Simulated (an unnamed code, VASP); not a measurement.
**Si2As: VASP beside the unnamed code**

```xyz
6
Lattice="3.7182 0.0000 0.0000 0.0000 7.0343 0.0000 0.0000 0.0000 5.8555" Properties=species:S:1:pos:R:3 pbc="T T T"
Si    0.0000    5.8607    2.5840
Si    0.0000    1.1736    2.5840
Si    1.8591    2.3435    3.2715
Si    1.8591    4.6907    3.2715
As    0.0000    0.0000    6.3680
As    1.8591    3.5171   -0.5125
```

Alike in both runs: functional PBE; k mesh 10 × 6 × 8; occupations gaussian, width 0.1 eV; no spin polarisation.

The unnamed code relaxed the structure, and its values are those at the end. VASP's run is a single point on that final structure, the one shown.

|  | VASP | unnamed code |
| --- | --- | --- |
| version | VASP 6.6.1 | unnamed code |
| potentials or method | VASP PAW PBE potentials, release 64 (Si, As) | scalar-relativistic, plane waves, PAW |
| plane-wave cutoff (eV) | 520 | 420 |
| valence electrons in the cell | 26 | 46 |

|  | VASP | unnamed code | unnamed code less VASP |
| --- | --- | --- | --- |
| gap on the k mesh at the Fermi level (eV) | none | none | - |
| pressure (GPa) | 0.0 | 0.0 | -0.05 |
| rms of the force components (eV/Å) | 0.021 | 0.001 | -0.0193 |

A gap of «none» marks a metal or a gap that the smearing closes. VASP's potentials hold 26 valence electrons a cell and the unnamed code's 46, so a difference there can come from the potentials and not from the codes.

Run times:

|  | VASP | unnamed code |
| --- | --- | --- |
| wall time | not given | 10 min |
| run on | 1 core | 1 thread |
| processor | Intel Xeon Platinum 8375C (Ice Lake) | Arm Neoverse V1 |
| launch command | `mpirun -np 1 vasp_std > vasp.out` | `dft run input.yaml --threads 1 --pin off --max-ram 2560MiB --backend cpu --events-out ev --progress --plain --runs-dir out` |

Each run was timed once on a shared host, so it is rough. The unnamed code's time covers its whole relaxation, of 17 steps. The unnamed code was a development build.
